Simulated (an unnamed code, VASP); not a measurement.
**BP in VASP and in the unnamed code**

```
CELL_PARAMETERS angstrom
0.00000 2.17704 2.25998
2.25998 0.00000 2.25998
2.25998 2.17704 0.00000
ATOMIC_POSITIONS crystal
B 0.00000 0.00000 0.00000
P 0.75000 0.75000 0.75000
```

Change from the starting cell: engineering shear strain xz +0.0000, normal strain along z -0.0367.

Alike in both runs: functional PBEsol; k mesh 10 × 10 × 10; occupations gaussian, width 0.05 eV; no spin polarisation.

The unnamed code relaxed the structure, and its values are those at the end. VASP's run is a single point on that final structure, the one shown.

|  | VASP | unnamed code |
| --- | --- | --- |
| version | VASP 6.6.1 | unnamed code |
| potentials or method | VASP PAW PBE potentials, release 64 (B, P) | scalar-relativistic, plane waves, PAW |
| plane-wave cutoff (eV) | 500 | 520 |
| valence electrons in the cell | 8 | 8 |

|  | VASP | unnamed code | unnamed code less VASP |
| --- | --- | --- | --- |
| gap on the k mesh at the Fermi level (eV) | 0.50 | 0.50 | +0.006 |
| least direct gap on the mesh (eV) | 3.06 | 3.07 | +0.008 |
| pressure (GPa) | 6.9 | 6.8 | -0.12 |

VASP's potentials were made for PBE, not for PBEsol. The unnamed code's warnings: stress scf threshold loose.

Run times:

|  | VASP | unnamed code |
| --- | --- | --- |
| wall time | not given | 2.9 s |
| run on | 1 core | 1 thread |
| processor | Intel Xeon 8259CL | Arm Neoverse V2 |
| launch command | `mpirun -np 1 vasp_std > vasp.out` | `dft run input.yaml --threads 1 --pin off --max-ram 2048MiB --backend cpu --events-out ev --progress --plain --runs-dir out` |

Each time is that of a single run on a host shared with other jobs, which can slow it. The unnamed code's time covers its whole relaxation. The unnamed code was a development build. These times show the scale of the cost.
